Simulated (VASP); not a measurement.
A run of VASP 6.6.1 is set up as follows.

Contents of POSCAR:

```
MnSi
1.0
    0.0000000000      2.5272246000      2.5272246000
    2.5272246000      0.0000000000      2.5272246000
    2.5272246000      2.5272246000      0.0000000000
Mn Si
1 1
Direct
    0.0000000000      0.0000000000      0.0000000000
    0.2500000000      0.2500000000      0.2500000000
```

File INCAR.step1:

```
  PREC = Accurate
  ENCUT = 520
  EDIFF = 1E-5
  ISMEAR = -1
  SIGMA = 0.05
  LREAL = False
  LASPH = True
  NELM = 150
  ALGO = Normal
  ISIF = 2
  LWAVE = True
  ISPIN = 2
  MAGMOM = 4 0
  LORBIT = 11
  LMAXMIX = 4
  NBANDS = 20
  GGA = PE
```

File INCAR.step2:

```
  PREC = Accurate
  ENCUT = 520
  EDIFF = 1E-7
  ISMEAR = -1
  SIGMA = 0.05
  LREAL = False
  LASPH = True
  NELM = 150
  ALGO = Normal
  ISIF = 2
  LWAVE = False
  LCHARG = True
  ISPIN = 2
  MAGMOM = 4 0
  LORBIT = 11
  LMAXMIX = 4
  GGA = PE
  LHFCALC = True
  AEXX = 0.4
  HFSCREEN = 0.2
  PRECFOCK = Normal
  LELF = True
  LVHAR = True
  NBANDS = 20
  ISTART = 1
```

The input KPOINTS:

```
regular mesh
0
Gamma
  5 5 5
```

Potentials or basis: VASP PAW PBE potentials, release 64 (Mn_pv, Si).

Command:

```console
$ cat potpaw_PBE.64/Mn_pv/POTCAR potpaw_PBE.64/Si/POTCAR > POTCAR
$ cp INCAR.step1 INCAR
$ mpirun -np 1 vasp_std > vasp.out
$ cp INCAR.step2 INCAR
$ mpirun -np 1 vasp_std > vasp.out
```

Question: Estimate the band gap on the k mesh.

Answer: Zero (filled and empty bands overlap).

Question: Predict the pressure.

Answer: 37.9 GPa.

Question: What does it give for the site moments?

Answer: Mn +3.61; Si -0.46 μB.

Question: Estimate the net moment.

Answer: 3.00 μB per cell.

Caveat: the k points lie up to 0.43 Å⁻¹ apart, too coarse for converged energies and pressures of a metal; the PAW data sets were made with another functional, which shifts forces and pressure a little.

The VASP run behind this (2 atoms in its input) needed 80 min of wall time on one MPI rank of Intel Xeon 8481C. The host was shared with other jobs, which can slow a run.
